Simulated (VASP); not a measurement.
# BAs (F-43m) in VASP: further runs

The runs below take BAs through relaxation of cell and atoms, single point, with PBE.

Everything below comes from runs of VASP 6.6.1. Logs are shortened: lines on timing, memory, paths and dates and some standing lists are left out, and cuts for length are marked.

### Step 1. The cell of the first run

Symmetry: F-43m, No. 216, cubic system. The conventional cell has a = 4.809 Å, b = 4.809 Å, c = 4.809 Å, α = 90.00°, β = 90.00°, γ = 90.00°. B (site symmetry -43m) has 4 As at 2.08 Å within 2.8 Å. Within 2.8 Å of As (site symmetry -43m) lie 4 B at 2.08 Å.

### Step 2. Relaxation of cell and atoms, PBE, target pressure 16 GPa, at which the enthalpy is minimised

INCAR reads:

```
SYSTEM = BAs
PREC = Accurate
ENCUT = 500
EDIFF = 1E-7
ISMEAR = 0
SIGMA = 0.01
LREAL = .FALSE.
LASPH = .TRUE.
NELM = 120
ALGO = Normal
ISIF = 3
LWAVE = .FALSE.
LCHARG = .FALSE.
GGA = PE
IBRION = 2
NSW = 80
EDIFFG = -0.001
PSTRESS = 160.0
GGA_COMPAT = .FALSE.
NELMIN = 4
```

KPOINTS reads:

```
Automatic mesh
0
G
  10 10 10
  0 0 0
```

POSCAR reads:

```
BAs
1.0
    0.0000000000      2.4046443036      2.4046443036
    2.4046443036      0.0000000000      2.4046443036
    2.4046443036      2.4046443036      0.0000000000
B As
1 1
Direct
    0.0000000000      0.0000000000      0.0000000000
    0.7500000000      0.7500000000      0.7500000000
```

Potentials or basis: VASP PAW PBE potentials, release 64 (B, As).

Started as:

```
> cat potpaw_PBE.64/B/POTCAR potpaw_PBE.64/As/POTCAR > POTCAR
> mpirun -np 1 vasp_std > vasp.out
```

OUTCAR:

```text
SYSTEM = BAs
   PREC = Accurate
   ENCUT = 500
   EDIFF = 1E-7
   ISMEAR = 0
   LREAL = .FALSE.
   LASPH = .TRUE.
   NELM = 120
   ISIF = 3
   GGA = PE
   IBRION = 2
   NSW = 80
   EDIFFG = -0.001
   PSTRESS = 160.0
   NELMIN = 4

 ion  position               nearest neighbor table
   1  0.000  0.000  0.000-   2 2.08   2 2.08   2 2.08   2 2.08
   2  0.750  0.750  0.750-   1 2.08   1 2.08   1 2.08   1 2.08

  LATTYP: Found a face centered cubic cell.
 ALAT       =     4.8092886072

  Lattice vectors:

 A1 = (   0.0000000000,   2.4046443036,   2.4046443036)
 A2 = (   2.4046443036,   0.0000000000,   2.4046443036)
 A3 = (   2.4046443036,   2.4046443036,   0.0000000000)

Analysis of symmetry for initial positions (statically):
=====================================================================
 Subroutine PRICEL returns:
 Original cell was already a primitive cell.

 Routine SETGRP: Setting up the symmetry group for a
 face centered cubic supercell.

 Subroutine GETGRP returns: Found 24 space group operations
 (whereof 24 operations were pure point group operations)
 out of a pool of 48 trial point group operations.

The static configuration has the point symmetry T_d .

Analysis of symmetry for dynamics (positions and initial velocities):
=====================================================================
 Subroutine PRICEL returns:
 Original cell was already a primitive cell.

 Routine SETGRP: Setting up the symmetry group for a
 face centered cubic supercell.

 Subroutine GETGRP returns: Found 24 space group operations
 (whereof 24 operations were pure point group operations)
 out of a pool of 48 trial point group operations.

The dynamic configuration has the point symmetry T_d .

 Subroutine INISYM returns: Found 24 space group operations
 (whereof 24 operations are pure point group operations),
 and found     1 'primitive' translations

----------------------------------------------------------------------------------------

                                     Primitive cell

  volume of cell :      27.8088

  direct lattice vectors                    reciprocal lattice vectors
     0.000000000  2.404644304  2.404644304    -0.207930961  0.207930961  0.207930961
     2.404644304  0.000000000  2.404644304     0.207930961 -0.207930961  0.207930961
     2.404644304  2.404644304  0.000000000     0.207930961  0.207930961 -0.207930961

  length of vectors
     3.400680587  3.400680587  3.400680587     0.360146988  0.360146988  0.360146988

  position of ions in fractional coordinates (direct lattice)
     0.000000000  0.000000000  0.000000000
     0.750000000  0.750000000  0.750000000

  ion indices of the primitive-cell ions
   primitive index   ion index
                 1           1
                 2           2

----------------------------------------------------------------------------------------

 KPOINTS: Automatic mesh

Automatic generation of k-mesh.
 Grid dimensions read from file:
 generate k-points for:   10   10   10

 Generating k-lattice:

  Cartesian coordinates                     Fractional coordinates (reciprocal lattice)
    -0.020793096  0.020793096  0.020793096     0.100000000  0.000000000  0.000000000
     0.020793096 -0.020793096  0.020793096     0.000000000  0.100000000  0.000000000
     0.020793096  0.020793096 -0.020793096     0.000000000  0.000000000  0.100000000

  Length of vectors
     0.036014699  0.036014699  0.036014699

  Shift w.r.t. Gamma in fractional coordinates (k-lattice)
     0.000000000  0.000000000  0.000000000

 Subroutine IBZKPT returns following result:
 ===========================================

 Found     47 irreducible k-points:

 Following reciprocal coordinates:
            Coordinates               Weight
  0.000000  0.000000  0.000000      1.000000
  0.100000  0.000000  0.000000      8.000000
  0.200000  0.000000  0.000000      8.000000
  0.300000  0.000000  0.000000      8.000000
  0.400000  0.000000  0.000000      8.000000
  0.500000  0.000000  0.000000      4.000000
[... 16 lines left out ...]
  0.300000  0.300000  0.000000      6.000000
  0.400000  0.300000  0.000000     24.000000
 [... further k-points ...]
   k-points           NKPTS =     47   k-points in BZ     NKDIM =     47   number of bands    NBANDS=      8
   number of dos      NEDOS =    301   number of ions     NIONS =      2
   total plane-waves  NPLWV =  21952
   dimension x,y,z NGX =    28 NGY =   28 NGZ =   28
   dimension x,y,z NGXF=    56 NGYF=   56 NGZF=   56
   ions per type =               1   1
   NGX,Y,Z   is equivalent  to a cutoff of  13.69, 13.69, 13.69 a.u.
   NGXF,Y,Z  is equivalent  to a cutoff of  27.38, 27.38, 27.38 a.u.
 SYSTEM =  BAs
   PREC   = accura    normal or accurate (medium, high low for compatibility)
   ISTART =      0    job   : 0-new  1-cont  2-samecut
   ICHARG =      2    charge: 1-file 2-atom 10-const
   ISPIN  =      1    spin polarized calculation?
   LNONCOLLINEAR =      F non collinear calculations
   LSORBIT =      F    spin-orbit coupling
   LASPH  =      T    aspherical Exc in radial PAW
   ENCUT  =  500.0 eV  36.75 Ry    6.06 a.u.   6.20  6.20  6.20*2*pi/ulx,y,z
   NELM   =    120;   NELMIN=  4; NELMDL= -5     # of ELM steps
   EDIFF  = 0.1E-06   stopping-criterion for ELM
   LREAL  =      F    real-space projection
   EDIFFG = -.1E-02   stopping-criterion for IOM
   NSW    =     80    number of steps for IOM
   IBRION =      2    ionic relax: 0-MD 1-quasi-New 2-CG
   NFREE  =      1    steps in history (QN), initial steepest desc. (CG)
   ISIF   =      3    stress and relaxation
   ISYM   =      2    0-nonsym 1-usesym 2-fastsym
   POTIM  = 0.5000    time-step for ionic-motion
   TEBEG  =    0.0;   TEEND  =   0.0 temperature during run
   PSTRESS=  160.0 pullay stress
   NELECT =       8.0000    total number of electrons
   NUPDOWN=      -1.0000    fix difference up-down
   EMIN   =  10.00;   EMAX   =-10.00  energy-range for DOS
   EFERMI =   0.00;   METHOD = LEGACY
   ISMEAR =     0;   SIGMA  =   0.01  broadening in eV -4-tet -1-fermi 0-gaus
   EFERMI_NEDOS =   21; number of points for ismear=-14 and -15
   IALGO  =     38    algorithm
   IMIX   =      4    mixing-type and parameters
     AMIX     =   0.40;   BMIX     =  1.00
     AMIX_MAG =   1.60;   BMIX_MAG =  1.00
  volume/ion in A,a.u.               =      13.90        93.83
  Fermi-wavevector in a.u.,A,eV,Ry     =   1.080714  2.042253 15.890817  1.167942
  Thomas-Fermi vector in A             =   2.216712
   LORBIT       =      0    0 simple, 1 ext, 2 COOP (PROOUT), +10 PAW based schemes
   GGA     = PE    functional components
   LHFCALC =     F    Hartree Fock is set to
   AEXX    =    0.0000 exact exchange contribution
   IVDW    =     0    specifies the selected vdW correction
   LEPSILON=     F    determine dielectric tensor
   LRPA    =     F    only Hartree local field effects (RPA)
 conjugate gradient relaxation of ions
 non-spin polarized calculation
 Gauss-broadening in eV      SIGMA  =   0.01
  energy-cutoff  :      500.00
  volume of cell :       27.81
 maximum number of plane-waves:       725
 NGX is ok and might be reduce to    28
   NGX = 13   NGY = 13   NGZ = 13

--------------------------------------- Ionic step        1  -------------------------------------------

 number of electron       8.0000000 magnetization

 Free energy of the ion-electron system (eV)
  ---------------------------------------------------
  ext. energy  EPLUGINS =         0.00000000
  ---------------------------------------------------
  free energy    TOTEN  =       -11.41316601 eV

  energy without entropy =      -11.41316601  energy(sigma->0) =      -11.41316601

------------------------ aborting loop because EDIFF is reached ----------------------------------------

  FORCE on cell =-STRESS in cart. coord.  units (eV):
  Direction    XX          YY          ZZ          XY          YZ          ZX
  --------------------------------------------------------------------------------------
  -------------------------------------------------------------------------------------
  Total        0.1046557      0.1046557      0.1046557     -0.0000000      0.0000000      0.0000000
  in kB        6.0296318      6.0296318      6.0296318     -0.0000000      0.0000000      0.0000000
  external PRESSURE =    -153.9703682 kB  Pullay stress =     160.0000000 kB
[... 251 lines left out ...]
  enthalpy is  TOTEN    =        -8.7658610084 eV   P V=        2.5266823355

--------------------------------------- Ionic step        8  -------------------------------------------

 number of electron       8.0000000 magnetization

 Free energy of the ion-electron system (eV)
  ---------------------------------------------------
  ext. energy  EPLUGINS =         0.00000000
  ---------------------------------------------------
  free energy    TOTEN  =       -11.29273690 eV

  energy without entropy =      -11.29273690  energy(sigma->0) =      -11.29273690

 E-fermi :   7.0378     XC(G=0): -10.9087

 val. band max:        6.9713769710   @ k =   0.0000   0.0000   0.0000
 cond. band min:       8.0675364534   @ k =   0.4000   0.4000   0.0000
 fundamental gap:      1.0961594823
 Fermi energy:         7.0377848223

 k-point     1 :       0.0000    0.0000    0.0000
  band No.  band energies     occupation
      1      -9.1301      2.00000
      2       6.9714      2.00000
      3       6.9714      2.00000
      4       6.9714      2.00000
      5      10.3458      0.00000
      6      10.3458      0.00000
      7      10.3458      0.00000
      8      12.6210      0.00000
[... 243 lines left out ...]
 k-point    24 :       0.4000    0.3000    0.0000
  band No.  band energies     occupation
      1      -6.2801      2.00000
      2       0.3088      2.00000
      3       2.6779      2.00000
      4       3.2080      2.00000
      5       8.6258      0.00000
      6      10.3800      0.00000
      7      16.3537      0.00000
      8      16.5352      0.00000

 [... further k-points ...]
[... 5 lines left out ...]
  --------------------------------------------------------------------------------------
  -------------------------------------------------------------------------------------
  Total        2.5267892      2.5267892      2.5267892      0.0000000      0.0000000      0.0000000
  in kB      159.9945085    159.9945085    159.9945085      0.0000000      0.0000000      0.0000000
  external PRESSURE =      -0.0054915 kB  Pullay stress =     160.0000000 kB
[... 17 lines left out ...]
  FREE ENERGIE OF THE ION-ELECTRON SYSTEM (eV)
  ---------------------------------------------------
  free  energy   TOTEN  =       -11.2927368972 eV

  energy  without entropy=      -11.2927368972  energy(sigma->0) =      -11.29273690

  enthalpy is  TOTEN    =        -8.7658609681 eV   P V=        2.5268759291

 reached required accuracy - stopping structural energy minimisation
```

Wall time 2.8 min (1 thread of Intel Xeon 8259CL, shared host); peak memory 0.17 GiB.

What came out:

```
Free energy                                            : -11.2927 eV
Relaxed volume                                         : 12.65 Å³/atom
Relaxed cell                                           : a = 3.295 Å, b = 3.295 Å, c = 3.295 Å, α = 60.00°, β = 60.00°, γ = 60.00°
Space group after relaxing (to 0.05 Å)                 : F-43m (No. 216)
Energy change on relaxing (the enthalpy is what falls) : +60.2 meV/atom
Ionic steps                                            : 8
Pressure after relaxing                                : 16.0 GPa
Band gap on the k mesh                                 : 1.10 eV, indirect (least direct gap 3.37 eV)
```

Step by step:
```csv
step,energy change (eV),largest force (eV/Å),pressure (GPa),volume (Å³)
1,0.0000,0.0000,0.60,27.81
2,0.5545,0.0000,40.91,22.77
3,0.1155,0.0000,15.62,25.35
4,0.1202,0.0000,15.98,25.31
5,0.1251,0.0000,16.35,25.26
6,0.1159,0.0000,15.65,25.35
7,0.1206,0.0000,16.01,25.30
8,0.1204,0.0000,16.00,25.30
```

Final structure:
```yaml
crystal:
  lattice:
    - [0.00000, 2.33014, 2.33014]
    - [2.33014, 0.00000, 2.33014]
    - [2.33014, 2.33014, 0.00000]
  atoms:
    - { symbol: B, position: [0.00000, 0.00000, 0.00000] }
    - { symbol: As, position: [0.75000, 0.75000, 0.75000] }
```

Levels at points of the mesh, in eV from the valence-band top:
```csv
k point,band 1,band 2,band 3,band 4,band 5,band 6,band 7,band 8
"(0.00, 0.00, 0.00)",-16.10,0.00,0.00,0.00,3.37,3.37,3.37,5.65
"(0.50, 0.00, 0.00)",-12.95,-9.35,-1.95,-1.95,3.14,4.86,4.86,9.00
"(0.50, 0.50, 0.00)",-11.51,-8.96,-4.40,-4.40,1.32,1.37,12.09,12.09
```

Caveat: the cell is relaxed towards a set pressure, so the enthalpy falls and the energy may rise.

### Step 3. Single point, PBE

INCAR reads:

```
PREC = Accurate
ENCUT = 520
EDIFF = 1E-6
ISMEAR = 0
SIGMA = 0.05
LREAL = False
LASPH = True
NELM = 80
ALGO = Normal
ISIF = 2
LWAVE = False
LCHARG = False
GGA = PE
NBANDS = 21
```

KPOINTS reads:

```
Automatic mesh
0
Gamma
  9 9 4
```

POSCAR reads:

```
BAs
1.0
    2.4044111616     -2.4044111616      0.0000000000
    2.4044111616      0.0000000000     -2.4044111616
    4.8088223233      4.8088223233      4.8088223233
B As
3 3
Direct
    1.0000000000      0.0000000000      0.0000000000
    0.3333333333      0.3333333333      0.6666666667
    0.6666666667      0.6666666667      0.3333333333
    0.6666666667      0.6666666667      0.0833333333
    1.0000000000      1.0000000000      0.7500000000
    0.3333333333      0.3333333333      0.4166666667
```

Potentials or basis: VASP PAW PBE potentials, release 64 (B, As).

Started as:

```
> cat potpaw_PBE.64/B/POTCAR potpaw_PBE.64/As/POTCAR > POTCAR
> mpirun -np 1 vasp_std > vasp.out
```

Wall time 31 s (1 thread of Intel Xeon 6975P-C (Granite Rapids), shared host); peak memory 0.24 GiB.

Results (log left out):

* Free energy: -34.2399 eV
* Pressure: 0.6 GPa
* Band gap on the k mesh: 1.30 eV

Levels at points of the mesh, in eV from the valence-band top:
```csv
k point,band 9,band 10,band 11,band 12,band 13,band 14,band 15,band 16
"(0.00, 0.00, 0.00)",-1.49,0.00,0.00,0.00,2.75,2.75,3.25,3.25
"(0.00, 0.00, 0.50)",-0.67,-0.67,-0.67,-0.67,2.58,3.21,3.21,4.12
```

A k mesh can miss the band edges.

[end of part 1 of 2]
